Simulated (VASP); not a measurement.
# I (Fmmm) in VASP: elastic constants with PBEsol

Aim: the elastic constants of I with PBEsol.

All numbers are computed with VASP 6.6.1; they aren't measurements. Logs are shortened: lines on timing, memory, paths and dates and some standing lists are left out, and cuts for length are marked.

### Step 1. The cell of the first run

It takes space group Fmmm (No. 69, orthorhombic). The conventional cell has a = 4.384 Å, b = 4.731 Å, c = 7.820 Å, α = 90.00°, β = 90.00°, γ = 90.00°. I (site symmetry mmm) has 4 I at 3.23 Å within 4.2 Å.

### Step 2. Elastic constants, PBEsol

Input file INCAR:

```
  PREC = Accurate
  ENCUT = 600
  EDIFF = 1E-8
  ISMEAR = -1
  SIGMA = 0.05
  LREAL = F
  LASPH = T
  NELM = 60
  ALGO = Normal
  ISIF = 3
  LWAVE = F
  LCHARG = F
  GGA = PS
  NBANDS = 10
  IBRION = 6
  NFREE = 2
  POTIM = 0.015
  NSW = 1
```

Input file KPOINTS:

```
regular mesh
0
Gamma
  8 8 8
```

Input file POSCAR:

```
I
1.0
    0.0000000000      2.3656004428      3.9098401324
    2.1922454667      0.0000000000      3.9098401324
    2.1922454667      2.3656004428      0.0000000000
I
1
Direct
    0.0000000000      0.0000000000      0.0000000000
```

Potentials or basis: VASP PAW PBE potentials, release 64 (I).

On the command line:

```
cat potpaw_PBE.64/I/POTCAR > POTCAR
mpirun -np 1 vasp_std > vasp.out
```

OUTCAR:

```text
PREC = Accurate
   ENCUT = 600
   EDIFF = 1E-8
   ISMEAR = -1
   LREAL = F
   LASPH = T
   NELM = 60
   ISIF = 3
   GGA = PS
   IBRION = 6
   NFREE = 2
   POTIM = 0.015
   NSW = 1

 ion  position               nearest neighbor table
   1  0.000  0.000  0.000-

  LATTYP: Found a face centered orthorhombic cell.
 ALAT       =     4.3844909334
 B/A-ratio  =     1.0790764441
 C/A-ratio  =     1.7834864717

  Lattice vectors:

 A1 = (   0.0000000000,   2.3656004428,   3.9098401324)
 A2 = (   2.1922454667,   0.0000000000,   3.9098401324)
 A3 = (   2.1922454667,   2.3656004428,   0.0000000000)

Analysis of symmetry for initial positions (statically):
=====================================================================
 Subroutine PRICEL returns:
 Original cell was already a primitive cell.

 Routine SETGRP: Setting up the symmetry group for a
 face centered orthorhombic supercell.

 Subroutine GETGRP returns: Found  8 space group operations
 (whereof  8 operations were pure point group operations)
 out of a pool of  8 trial point group operations.

The static configuration has the point symmetry D_2h.

Analysis of symmetry for dynamics (positions and initial velocities):
=====================================================================
 Subroutine PRICEL returns:
 Original cell was already a primitive cell.

 Routine SETGRP: Setting up the symmetry group for a
 face centered orthorhombic supercell.

 Subroutine GETGRP returns: Found  8 space group operations
 (whereof  8 operations were pure point group operations)
 out of a pool of  8 trial point group operations.

The dynamic configuration has the point symmetry D_2h.

 Subroutine INISYM returns: Found  8 space group operations
 (whereof  8 operations are pure point group operations),
 and found     1 'primitive' translations

----------------------------------------------------------------------------------------

                                     Primitive cell

[... 338 lines left out ...]
      6      10.8429      0.00000
      7      11.4799      0.00000
      8      15.4612      0.00000
      9      15.6575      0.00000
     10      15.7699      0.00000
[... 287 lines left out ...]
 k-point    24 :       0.3750    0.0000    0.1250
  band No.  band energies     occupation
      1      -9.2450      2.00000
      2      -0.9014      2.00000
      3       1.9007      2.00000
      4       3.8760      0.00004
      5       8.7927      0.00000
      6      11.0875      0.00000
      7      12.5328      0.00000
      8      13.7380      0.00000
      9      15.3983      0.00000
     10      18.7735      0.00000

 [... further k-points ...]

------------------------ aborting loop because EDIFF is reached ----------------------------------------

  FORCE on cell =-STRESS in cart. coord.  units (eV):
  Direction    XX          YY          ZZ          XY          YZ          ZX
  --------------------------------------------------------------------------------------
  -------------------------------------------------------------------------------------
  Total       -0.4399955     -0.5337772     -0.0755570      0.0000000      0.0000000      0.0000000
  in kB      -17.3835823    -21.0887579     -2.9851469      0.0000000      0.0000000      0.0000000
  external PRESSURE =     -13.8191623 kB  Pullay stress =       0.0000000 kB
[... 16 lines left out ...]
  FREE ENERGIE OF THE ION-ELECTRON SYSTEM (eV)
  ---------------------------------------------------
  free  energy   TOTEN  =        -1.6370826041 eV

  energy  without entropy=       -1.6332117719  energy(sigma->0) =       -1.63514719

 INTERNAL STRAIN TENSORS FROM STRAINED CELLS
 ============================================

 INTERNAL STRAIN TENSOR FOR ION    1 for displacements in x,y,z  (eV/Angst):
          X           Y           Z          XY          YZ          ZX
  --------------------------------------------------------------------------------
  x    -0.00000    -0.00000    -0.00000     0.00000    -0.00000     0.00000
  y    -0.00000    -0.00000     0.00000    -0.00000     0.00000     0.00000
  z     0.00000     0.00000     0.00000    -0.00000    -0.00000     0.00000

 INTERNAL STRAIN TENSORS FROM DISPLACED ATOMS
 ============================================

 INTERNAL STRAIN TENSOR FOR ION    1 for displacements in x,y,z  (eV/Angst):
          X           Y           Z          XY          YZ          ZX
  --------------------------------------------------------------------------------
  x     0.00000     0.00000     0.00000     0.00000     0.00000     0.00000
  y     0.00000     0.00000     0.00000     0.00000     0.00000     0.00000
  z     0.00000     0.00000     0.00000     0.00000     0.00000     0.00000

 Eigenvectors and eigenvalues of the dynamical matrix
 ----------------------------------------------------

   1 f  =    0.000000 THz     0.000000 2PiTHz    0.000000 cm-1     0.000000 meV
             X         Y         Z           dx          dy          dz
      0.000000  0.000000  0.000000     1.000000    0.000000    0.000000

   2 f/i=    0.000000 THz     0.000000 2PiTHz    0.000000 cm-1     0.000000 meV
             X         Y         Z           dx          dy          dz
      0.000000  0.000000  0.000000     0.000000    1.000000    0.000000

   3 f/i=    0.000000 THz     0.000000 2PiTHz    0.000000 cm-1     0.000000 meV
             X         Y         Z           dx          dy          dz
      0.000000  0.000000  0.000000     0.000000    0.000000    1.000000

--------------------------------------------------------------------------------------------------------

 ELASTIC MODULI CONTR FROM IONIC RELAXATION (kBar)
 Direction    XX          YY          ZZ          XY          YZ          ZX
 --------------------------------------------------------------------------------
 XX           0.0000      0.0000      0.0000      0.0000      0.0000      0.0000
 YY           0.0000      0.0000      0.0000      0.0000      0.0000      0.0000
 ZZ           0.0000      0.0000      0.0000      0.0000      0.0000      0.0000
 XY           0.0000      0.0000      0.0000      0.0000      0.0000      0.0000
 YZ           0.0000      0.0000      0.0000      0.0000      0.0000      0.0000
 ZX           0.0000      0.0000      0.0000      0.0000      0.0000      0.0000
 --------------------------------------------------------------------------------

 TOTAL ELASTIC MODULI (kBar)
 Direction    XX          YY          ZZ          XY          YZ          ZX
 --------------------------------------------------------------------------------
 XX         505.8521    441.0368      7.9935      0.0000      0.0000      0.0000
 YY         441.0368    719.0096    -18.0381     -0.0000      0.0000      0.0000
 ZZ           7.9935    -18.0381     65.0676      0.0000      0.0000      0.0000
 XY           0.0000     -0.0000      0.0000    102.3725      0.0000      0.0000
 YZ           0.0000      0.0000      0.0000      0.0000     40.9208      0.0000
 ZX           0.0000      0.0000      0.0000      0.0000      0.0000     34.2112
 --------------------------------------------------------------------------------
```

It took 7.8 min on 1 thread of AMD EPYC 9R45 (Zen 5), shared host; peak memory 0.25 GiB.

Results:

```yaml
Voigt_bulk_modulus: 23 GPa
```

Elastic tensor in Voigt notation (GPa, in the Cartesian axes of the cell as first typed):
```
49 42  0  0  0  0
42 70 -3  0  0  0
 0 -3  6  0  0  0
 0  0  0  4  0  0
 0  0  0  0  3  0
 0  0  0  0  0 10
```

Clamped-ion elastic tensor (GPa):
```
49 42  0  0  0  0
42 70 -3  0  0  0
 0 -3  6  0  0  0
 0  0  0  4  0  0
 0  0  0  0  3  0
 0  0  0  0  0 10
```

Note on the elastic constants: the pressures along x, y and z are −1.7, −2.1 and −0.30 GPa, from OUTCAR's first "in kB" line. That line isn't among those quoted here. VASP's IBRION = 6 tables leave the pressure out of the nine constants of the upper-left block (C11, C12, …, C33). This is a convention, and it matters only for a stressed cell: the moduli and the test of stability need the slopes of stress against strain, which include it. So each of those nine had the mean of the pressures along its two axes added, and the others, such as C44, are unchanged. For a stress that isn't hydrostatic this is approximate, and the constants may still be off by about 1.8 GPa. That makes C11 49 GPa in place of 51, and the Voigt bulk modulus 23 GPa in place of 24. The table in the OUTCAR excerpt is as VASP printed it.

Caveat: the cell is under stress, which shifts elastic constants; the PAW data sets were made with another functional, which shifts forces and pressure a little; spin-orbit coupling is left out, which moves the levels of the heavy elements.
